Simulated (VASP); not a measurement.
**Pb4Se3S: single point with PBEsol**

Crystal: Pb4Se3S.

```
CELL_PARAMETERS angstrom
2.95000 2.95000 0.00000
-2.95000 2.95000 0.00000
0.00000 0.00000 12.17797
ATOMIC_POSITIONS crystal
S 0.50000 0.50000 0.99731
Se 0.50000 0.50000 0.49770
Se 0.00000 0.00000 0.24172
Se 0.00000 0.00000 0.74341
Pb 0.00000 0.00000 0.99416
Pb 0.00000 0.00000 0.49389
Pb 0.50000 0.50000 0.23923
Pb 0.50000 0.50000 0.74998
```

| Item | Value |
| --- | --- |
| Program | VASP 6.6.1 |
| Task | single point |
| Functional | PBEsol |
| Potentials or basis | VASP PAW PBE potentials, release 64 (S, Se, Pb_d) |
| Cutoff | 400 eV |
| k mesh | 6 × 6 × 2 |
| Occupations | fermi-dirac, width 0.05 eV |
| Spin | no spin polarisation |

The pressure is 2.8 GPa and the largest force is 0.026 eV/Å. The band gap on the k mesh is 0.15 eV.

Forces in eV/Å, atoms in the order of the input:
```
S    0.000  0.000 -0.016
Se   0.000  0.000 -0.018
Se   0.000  0.000  0.026
Se   0.000  0.000  0.020
Pb   0.000  0.000 -0.009
Pb   0.000  0.000 -0.007
Pb   0.000  0.000  0.002
Pb   0.000  0.000  0.002
```

Stress tensor (GPa, compression positive):
```
 4.24  0.00  0.00
 0.00  4.24  0.00
 0.00  0.00 -0.02
```

Levels at points of the mesh, in eV from the valence-band top:
```
           k point  band 37  band 38  band 39  band 40  band 41  band 42  band 43  band 44
(0.00, 0.00, 0.00)    -2.30    -2.24    -2.07    -1.94     2.16     2.52     3.46     4.24
(0.50, 0.00, 0.00)    -0.78    -0.63    -0.01     0.00     0.15     0.18     1.25     1.33
(0.50, 0.50, 0.00)    -3.56    -3.49    -1.18    -1.05     1.74     1.74     3.32     3.32
(0.00, 0.00, 0.50)    -2.49    -2.49    -1.46    -1.18     2.31     2.48     3.66     3.68
(0.50, 0.00, 0.50)    -0.75    -0.43    -0.36    -0.31     0.74     0.76     0.83     0.87
(0.50, 0.50, 0.50)    -2.65    -2.56    -2.49    -2.40     3.52     3.55     3.67     3.75
```

Run time: 2.2 min on 1 thread of Intel Xeon 8481C, with other jobs on the host, peak memory 0.3 GiB.

Caveat: the PAW data sets were made with another functional, which shifts forces and pressure a little; spin-orbit coupling is left out, which moves the levels of the heavy elements. A k mesh can miss the band edges.
